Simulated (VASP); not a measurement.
BaPt4I:

```xyz
6
Lattice="5.5822 0.0000 0.0000 0.0000 5.5822 0.0000 0.0000 0.0000 5.5822" Properties=species:S:1:pos:R:3 pbc="T T T"
Ba    2.7911    2.7911    2.7911
Pt    1.1758    1.1758    1.1758
Pt    4.4064    4.4064    1.1758
Pt    4.4064    1.1758    4.4064
Pt    1.1758    4.4064    4.4064
I     0.0000    0.0000    0.0000
```

The cell was generated, and may not be a known phase.

| Quantity | Value |
| --- | --- |
| Program | VASP 6.6.1 |
| Task | relaxation of cell and atoms |
| Functional | PBE |
| Potentials or basis | VASP PAW PBE potentials, release 64 (Ba_sv, Pt, I) |
| Cutoff | 500 eV |
| k mesh | 3 × 3 × 3 |
| Occupations | gaussian, width 0.2 eV |
| Spin | no spin polarisation |

At the start: pressure 40.0 GPa; volume 28.99 Å³/atom.

Question: Where does the relaxation end?

Answer: Over 10 steps the energy falls by 1504.2 meV/atom and the volume is 36.65 Å³/atom (+26.4 %); space group P-43m (No. 215, to 0.1 Å) before and after.

Step by step:
```csv
step,energy change (eV),largest force (eV/Å),pressure (GPa),volume (Å³)
1,0.0000,13.9212,40.05,173.94
2,-3.1846,0.4134,-2.09,427.56
3,-3.6378,0.5293,-2.45,402.34
4,-4.1763,0.6666,-2.85,377.39
5,-7.9068,1.2287,-3.91,262.68
6,-9.0064,0.0860,1.09,215.27
7,-9.0095,0.3203,-0.36,221.99
8,-9.0198,0.1562,0.23,219.03
9,-9.0193,0.0977,0.44,218.06
10,-9.0255,0.0737,0.25,219.90
```

Final structure:
```
Ba Pt I
1.0
     6.03594    0.00000    0.00000
     0.00000    6.03594    0.00000
     0.00000    0.00000    6.03594
Ba Pt I
1 4 1
Cartesian
  3.0180 3.0180 3.0180
  1.4293 1.4293 1.4293
  4.6067 4.6067 1.4293
  4.6067 1.4293 4.6067
  1.4293 4.6067 4.6067
  0.0000 0.0000 0.0000
```

Caveat: the k points lie up to 0.35 Å⁻¹ apart in the final cell, too coarse for converged energies and pressures of a metal; the volume moved by over 15 % at a fixed basis, so the end points are rough; the relaxation stopped at a loose force limit of 0.08 eV/Å, so its end isn't a converged minimum.

Timing: the PBE cell relaxation behind this (6 atoms in its input) took 6.8 min on one MPI rank of Intel Xeon 8481C. The command was `mpirun -np 1 vasp_std > vasp.out`. The host was shared with other jobs.
